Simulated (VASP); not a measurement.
# ZnGa4O2 (P-3m1) in VASP: a series of runs, part 2 of 2

VASP 6.6.1. The steps go on from the part before.

## (3) Single point, PBE

This run uses another cell than the first one, of 17.56 Å³/atom.

File INCAR:

```
SYSTEM = ZnGa4O2
PREC     = Accurate       ! precision mode
ENCUT    = 520            ! plane-wave cutoff, eV
EDIFF    = 1E-6           ! SCF threshold, eV
ISMEAR   = 0              ! smearing method
SIGMA    = 0.1            ! smearing width, eV
LREAL    = .False.        ! projectors in reciprocal space
LASPH    = .True.         ! aspherical terms in the spheres
NELM     = 100            ! most SCF steps
ALGO     = Normal         ! electronic algorithm
ISIF     = 2              ! what is computed and relaxed
LWAVE    = .False.        ! write WAVECAR
LCHARG   = .False.        ! write CHGCAR
GGA      = PE             ! functional
NBANDS   = 47             ! bands
```

File KPOINTS:

```
regular mesh
0
Gamma
  12 12 2
  0 0 0
```

File POSCAR:

```
ZnGa4O2
1.0
    2.9958033859      0.0000000000      0.0000000000
   -1.4979016929      2.5944418369      0.0000000000
    0.0000000000      0.0000000000     15.8180444189
Zn Ga O
1 4 2
Direct
    0.0000000000      0.0000000000      0.0000000000
    0.6666666667      0.3333333333      0.8516351910
    0.3333333333      0.6666666667      0.5751959533
    0.3333333333      0.6666666667      0.1483648090
    0.6666666667      0.3333333333      0.4248040467
    0.0000000000      0.0000000000      0.6275515570
    0.0000000000      0.0000000000      0.3724484430
```

Potentials or basis: VASP PAW PBE potentials, release 64 (Zn, Ga_d, O).

Started as:

```bash
> cat potpaw_PBE.64/Zn/POTCAR potpaw_PBE.64/Ga_d/POTCAR potpaw_PBE.64/O/POTCAR > POTCAR
> mpirun -np 1 vasp_std > vasp.out
```

OUTCAR:

```text
SYSTEM = ZnGa4O2
   PREC = Accurate
   ENCUT = 520
   EDIFF = 1E-6
   ISMEAR = 0
   LREAL = .False.
   LASPH = .True.
   NELM = 100
   ISIF = 2
   GGA = PE

 ion  position               nearest neighbor table
   1  0.000  0.000  0.000-   2 2.92   4 2.92   4 2.92   2 2.92   2 2.92   4 2.92
   2  0.667  0.333  0.852-   1 2.92   1 2.92   1 2.92
   3  0.333  0.667  0.575-   6 1.92   6 1.92   6 1.92
   4  0.333  0.667  0.148-   1 2.92   1 2.92   1 2.92
   5  0.667  0.333  0.425-   7 1.92   7 1.92   7 1.92
   6  0.000  0.000  0.628-   3 1.92   3 1.92   3 1.92
   7  0.000  0.000  0.372-   5 1.92   5 1.92   5 1.92

  LATTYP: Found a hexagonal cell.
 ALAT       =     2.9958033859
 C/A-ratio  =     5.2800676084

  Lattice vectors:

 A1 = (   2.9958033859,   0.0000000000,   0.0000000000)
 A2 = (  -1.4979016929,   2.5944418369,   0.0000000000)
 A3 = (   0.0000000000,   0.0000000000,  15.8180444189)

Analysis of symmetry for initial positions (statically):
=====================================================================
 Subroutine PRICEL returns:
 Original cell was already a primitive cell.

 Routine SETGRP: Setting up the symmetry group for a
 hexagonal supercell.

 Subroutine GETGRP returns: Found 12 space group operations
 (whereof 12 operations were pure point group operations)
 out of a pool of 24 trial point group operations.

The static configuration has the point symmetry D_3d.

Analysis of symmetry for dynamics (positions and initial velocities):
=====================================================================
 Subroutine PRICEL returns:
 Original cell was already a primitive cell.

 Routine SETGRP: Setting up the symmetry group for a
 hexagonal supercell.

 Subroutine GETGRP returns: Found 12 space group operations
 (whereof 12 operations were pure point group operations)
 out of a pool of 24 trial point group operations.

The dynamic configuration has the point symmetry D_3d.

 Subroutine INISYM returns: Found 12 space group operations
 (whereof 12 operations are pure point group operations),
 and found     1 'primitive' translations

----------------------------------------------------------------------------------------

                                     Primitive cell

  volume of cell :     122.9448

  direct lattice vectors                    reciprocal lattice vectors
     2.995803386  0.000000000  0.000000000     0.333800277  0.192719680  0.000000000
    -1.497901693  2.594441837  0.000000000     0.000000000  0.385439360  0.000000000
     0.000000000  0.000000000 15.818044419     0.000000000  0.000000000  0.063218940

  length of vectors
     2.995803386  2.995803386 15.818044419     0.385439360  0.385439360  0.063218940

  position of ions in fractional coordinates (direct lattice)
     0.000000000  0.000000000  0.000000000
     0.666666667  0.333333333  0.851635191
     0.333333333  0.666666667  0.575195953
     0.333333333  0.666666667  0.148364809
     0.666666667  0.333333333  0.424804047
     0.000000000  0.000000000  0.627551557
     0.000000000  0.000000000  0.372448443

  ion indices of the primitive-cell ions
   primitive index   ion index
                 1           1
                 2           2
                 3           3
                 4           4
[... 27 lines left out ...]

 Found     38 irreducible k-points:

 Following reciprocal coordinates:
            Coordinates               Weight
  0.000000  0.000000  0.000000      1.000000
  0.083333  0.000000  0.000000      6.000000
  0.166667  0.000000  0.000000      6.000000
  0.250000  0.000000  0.000000      6.000000
  0.333333  0.000000  0.000000      6.000000
  0.416667  0.000000  0.000000      6.000000
[... 16 lines left out ...]
  0.250000  0.000000  0.500000      6.000000
  0.333333  0.000000  0.500000      6.000000
 [... further k-points ...]
   k-points           NKPTS =     38   k-points in BZ     NKDIM =     38   number of bands    NBANDS=     47
   number of dos      NEDOS =    301   number of ions     NIONS =      7
   total plane-waves  NPLWV =  69120
   dimension x,y,z NGX =    24 NGY =   24 NGZ =  120
   dimension x,y,z NGXF=    48 NGYF=   48 NGZF=  240
   ions per type =               1   4   2
   NGX,Y,Z   is equivalent  to a cutoff of  13.32, 13.32, 12.61 a.u.
   NGXF,Y,Z  is equivalent  to a cutoff of  26.64, 26.64, 25.22 a.u.
 SYSTEM =  ZnGa4O2
   PREC   = accura    normal or accurate (medium, high low for compatibility)
   ISTART =      0    job   : 0-new  1-cont  2-samecut
   ICHARG =      2    charge: 1-file 2-atom 10-const
   ISPIN  =      1    spin polarized calculation?
   LNONCOLLINEAR =      F non collinear calculations
   LSORBIT =      F    spin-orbit coupling
   LASPH  =      T    aspherical Exc in radial PAW
   ENCUT  =  520.0 eV  38.22 Ry    6.18 a.u.   5.57  5.57 29.41*2*pi/ulx,y,z
   NELM   =    100;   NELMIN=  2; NELMDL= -5     # of ELM steps
   EDIFF  = 0.1E-05   stopping-criterion for ELM
   LREAL  =      F    real-space projection
   EDIFFG = 0.1E-04   stopping-criterion for IOM
   NSW    =      0    number of steps for IOM
   IBRION =     -1    ionic relax: 0-MD 1-quasi-New 2-CG
   NFREE  =      0    steps in history (QN), initial steepest desc. (CG)
   ISIF   =      2    stress and relaxation
   ISYM   =      2    0-nonsym 1-usesym 2-fastsym
   POTIM  = 0.5000    time-step for ionic-motion
   TEBEG  =    0.0;   TEEND  =   0.0 temperature during run
   PSTRESS=    0.0 pullay stress
   NELECT =      76.0000    total number of electrons
   NUPDOWN=      -1.0000    fix difference up-down
   EMIN   =  10.00;   EMAX   =-10.00  energy-range for DOS
   EFERMI =   0.00;   METHOD = LEGACY
   ISMEAR =     0;   SIGMA  =   0.10  broadening in eV -4-tet -1-fermi 0-gaus
   EFERMI_NEDOS =   21; number of points for ismear=-14 and -15
   IALGO  =     38    algorithm
   IMIX   =      4    mixing-type and parameters
     AMIX     =   0.40;   BMIX     =  1.00
     AMIX_MAG =   1.60;   BMIX_MAG =  1.00
  volume/ion in A,a.u.               =      17.56       118.52
  Fermi-wavevector in a.u.,A,eV,Ry     =   1.394578  2.635370 26.461245  1.944847
  Thomas-Fermi vector in A             =   2.518113
   LORBIT       =      0    0 simple, 1 ext, 2 COOP (PROOUT), +10 PAW based schemes
   GGA     = PE    functional components
   LHFCALC =     F    Hartree Fock is set to
   AEXX    =    0.0000 exact exchange contribution
   IVDW    =     0    specifies the selected vdW correction
   LEPSILON=     F    determine dielectric tensor
   LRPA    =     F    only Hartree local field effects (RPA)
 non-spin polarized calculation
 Gauss-broadening in eV      SIGMA  =   0.10
  energy-cutoff  :      520.00
  volume of cell :      122.94
 maximum number of plane-waves:      3370
 NGX is ok and might be reduce to    24
   NGX = 11   NGY = 11   NGZ = 59

 number of electron      76.0000008 magnetization

 Free energy of the ion-electron system (eV)
  ---------------------------------------------------
  ext. energy  EPLUGINS =         0.00000000
  ---------------------------------------------------
  free energy    TOTEN  =       -27.38132405 eV

  energy without entropy =      -27.37745173  energy(sigma->0) =      -27.37938789

 E-fermi :   3.7849     XC(G=0): -10.0298

 val. band max:        3.7487050740   @ k =   0.0000   0.0000   0.5000
 cond. band min:       3.7912167366   @ k =   0.5000   0.0000   0.5000
 fundamental gap:      0.0425116625
 Fermi energy:         3.7848776307

 k-point     1 :       0.0000    0.0000    0.0000
  band No.  band energies     occupation
      1     -16.9936      2.00000
      2     -16.9101      2.00000
      3     -11.8286      2.00000
      4     -11.8286      2.00000
      5     -11.7910      2.00000
      6     -11.7910      2.00000
[... 1189 lines left out ...]
     46      10.3820      0.00000
     47      10.6219      0.00000

 [... further k-points ...]
[... 5 lines left out ...]
  --------------------------------------------------------------------------------------
  -------------------------------------------------------------------------------------
  Total        0.2782147      0.2782147      0.1080196      0.0000000     -0.0000000      0.0000000
  in kB        3.6256061      3.6256061      1.4076770      0.0000000     -0.0000000      0.0000000
  external PRESSURE =       2.8862964 kB  Pullay stress =       0.0000000 kB

 VOLUME and BASIS-vectors are now :
 -----------------------------------------------------------------------------
  energy-cutoff  :      520.00
  volume of cell :      122.94
      direct lattice vectors                 reciprocal lattice vectors
     2.995803386  0.000000000  0.000000000     0.333800277  0.192719680  0.000000000
    -1.497901693  2.594441837  0.000000000     0.000000000  0.385439360  0.000000000
     0.000000000  0.000000000 15.818044419     0.000000000  0.000000000  0.063218940

 POSITION                                       TOTAL-FORCE (eV/Angst)
 -----------------------------------------------------------------------------------
      0.00000      0.00000      0.00000         0.000000     -0.000000      0.000000
      1.49790      0.86481     13.47120         0.000000      0.000000     -0.006931
     -0.00000      1.72963      9.09848        -0.000000     -0.000000     -0.051653
     -0.00000      1.72963      2.34684         0.000000      0.000000      0.006931
      1.49790      0.86481      6.71957        -0.000000      0.000000      0.051653
      0.00000      0.00000      9.92664        -0.000000     -0.000000      0.054756
      0.00000      0.00000      5.89141         0.000000     -0.000000     -0.054756
 -----------------------------------------------------------------------------------
    total drift:                               -0.000000      0.000000      0.000000

  FREE ENERGIE OF THE ION-ELECTRON SYSTEM (eV)
  ---------------------------------------------------
  free  energy   TOTEN  =       -27.3813240457 eV

  energy  without entropy=      -27.3774517264  energy(sigma->0) =      -27.37938789
```

Run time: 2.3 min. Hardware: 1 thread of Intel Xeon 6975P-C (Granite Rapids), shared host; peak memory 0.36 GiB.

What came out:

* Free energy: -27.3813 eV
* Pressure: 0.3 GPa
* Largest force: 0.055 eV/Å
* Band gap on the k mesh: zero (bands 38 and 39 overlap by 1.83 eV)

Forces on the atoms (eV/Å):
```
Zn   0.000  0.000  0.000
Ga   0.000  0.000 -0.007
Ga   0.000  0.000 -0.052
Ga   0.000  0.000  0.007
Ga   0.000  0.000  0.052
O    0.000  0.000  0.055
O    0.000  0.000 -0.055
```

The gap in the log of VASP goes by the Fermi energy; the results here count the filled bands.